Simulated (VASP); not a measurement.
Wanted: the native input for a VASP 6.6.1 run.

| Property | Result |
| --- | --- |
| Task | single point |
| Functional | PBEsol |
| Potentials or basis | VASP PAW PBE potentials, release 64 (Cr_pv) |
| Cutoff | 520 eV |
| k mesh | 24 × 24 × 24 |
| Occupations | gaussian, width 0.15 eV |
| Spin | no spin polarisation |
| Dipole correction | no |
| Further INCAR settings | ALGO = Fast; EDIFF = 1e-06; NBANDS = 12 |

The structure of Cr lies in POSCAR:

```
Cr
1.0
   -1.4419500000      1.4419500000      1.4059012500
    1.4419500000     -1.4419500000      1.4059012500
    1.4419500000      1.4419500000     -1.4059012500
Cr
1
Direct
    0.0000000000      0.0000000000      0.0000000000
```

This cell differs from its parent crystal: strain +0.000 along x and y, -0.025 along z.

These files were run (other wordings do the same):

INCAR

```
ALGO     = Fast           # electronic algorithm
EDIFF    = 1E-6           # SCF threshold, eV
ENCUT    = 520            # plane-wave cutoff, eV
GGA      = PS             # functional
ISIF     = 2              # what is computed and relaxed
ISMEAR   = 0              # smearing method
LASPH    = True           # aspherical terms in the spheres
LCHARG   = False          # write CHGCAR
LREAL    = False          # projectors in reciprocal space
LWAVE    = False          # write WAVECAR
NBANDS   = 12             # bands
NELM     = 80             # most SCF steps
PREC     = Accurate       # precision mode
SIGMA    = 0.15           # smearing width, eV
```

KPOINTS

```
k-points
0
Gamma
  24 24 24
```

Potentials or basis: VASP PAW PBE potentials, release 64 (Cr_pv).

Command:

```bash
$ cat potpaw_PBE.64/Cr_pv/POTCAR > POTCAR
$ mpirun -np 1 vasp_std > vasp.out
```

Results of the run:

The pressure is -12.4 GPa and the band gap on the k mesh is zero (band 6 reaches 13.06 eV, above the bottom of band 7 at 9.81 eV).

Caveat: the cell differs from its parent crystal (strain +0.000 along x and y, -0.025 along z); the PAW data sets were made with another functional, which shifts forces and pressure a little; the run has no spin polarisation.

Wall time 110 s on 1 thread of Intel(R) Xeon(R) Platinum 8375C CPU @ 2.90GHz (Ice Lake), on a shared host, peak memory 0.24 GiB.
